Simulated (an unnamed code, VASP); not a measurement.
# Two plane-wave programs on Ag

The input INCAR:

```
SYSTEM = Ag
PREC = Accurate
ENCUT = 600
EDIFF = 1E-6
ISMEAR = 0
SIGMA = 0.1
LREAL = .FALSE.
LASPH = .TRUE.
NELM = 80
ALGO = Fast
ISIF = 3
LWAVE = .FALSE.
LCHARG = .FALSE.
IBRION = 2
NSW = 100
EDIFFG = -0.05
```

The input KPOINTS:

```
Automatic mesh
0
G
  8 8 8
  0 0 0
```

The input POSCAR:

```
Ag
1.0
    0.0000000000      2.0675000000      2.0675000000
    2.0675000000      0.0000000000      2.0675000000
    2.0675000000      2.0675000000      0.0000000000
Ag
1
Direct
    0.0000000000      0.0000000000      0.0000000000
```

Input for the unnamed code:

```yaml
crystal:
  lattice:
    - [0.0, 2.0675, 2.0675]
    - [2.0675, 0.0, 2.0675]
    - [2.0675, 2.0675, 0.0]
  atoms:
    - { symbol: Ag, position: [0.0, 0.0, 0.0] }
basis:
  ecutwfc: 600.0
kpoints:
  mp_grid: { grid: [8, 8, 8] }
hamiltonian:
  xc: lda
  pseudopotentials: { kind: paw, paw: { folder: soft_1 } }
scf:
  occupations: { method: gaussian, width: 0.1 }
output:
  forces: true
  stress: true
  eigenvalues: true
relax:
  adjacent_minimum: "off"
  f_tol: 0.05
  max_steps: 80
  cell: { stress_tol: 0.5 }
```

Alike in both runs: task relaxation of cell and atoms; functional LDA; k mesh 8 × 8 × 8; occupations gaussian, width 0.1 eV; no spin polarisation.

|  | VASP | unnamed code |
| --- | --- | --- |
| version | VASP 6.6.1 | unnamed code |
| potentials or method | VASP PAW LDA potentials, release 64 (Ag), cutoff 600 eV | scalar-relativistic, plane waves, PAW |
| valence electrons in the cell | 11 | 19 |

|  | VASP | unnamed code | unnamed code less VASP |
| --- | --- | --- | --- |
| gap on the k mesh at the Fermi level, each at its own relaxed structure (eV) | none | none | - |
| relaxed volume (Å³/atom) | 16.12 | 16.11 | -0.015 |
| relaxed cell length with the largest relative difference (Å) | 2.836 | 2.835 | -0.0009 |

LDA's correlation is that of Perdew and Zunger in VASP and of Perdew and Wang (1992) in the unnamed code. A gap of «none» marks a metal or a gap that the smearing closes. VASP's potentials hold 11 valence electrons a cell and the unnamed code's 19, so a difference there can come from the potentials and not from the codes.

How long it took:

- unnamed code: 1.2 s of wall time on 4 threads of an Arm Neoverse V2, started by `dft run input.yaml --threads 4 --pin off --max-ram 10240MiB --backend cpu --events-out ev --progress --plain --runs-dir out`.

Each time is that of a single run on a shared host, so it is rough. The unnamed code's time covers its whole relaxation, of 5 steps. The unnamed code was a development build. These times show the scale of the cost.
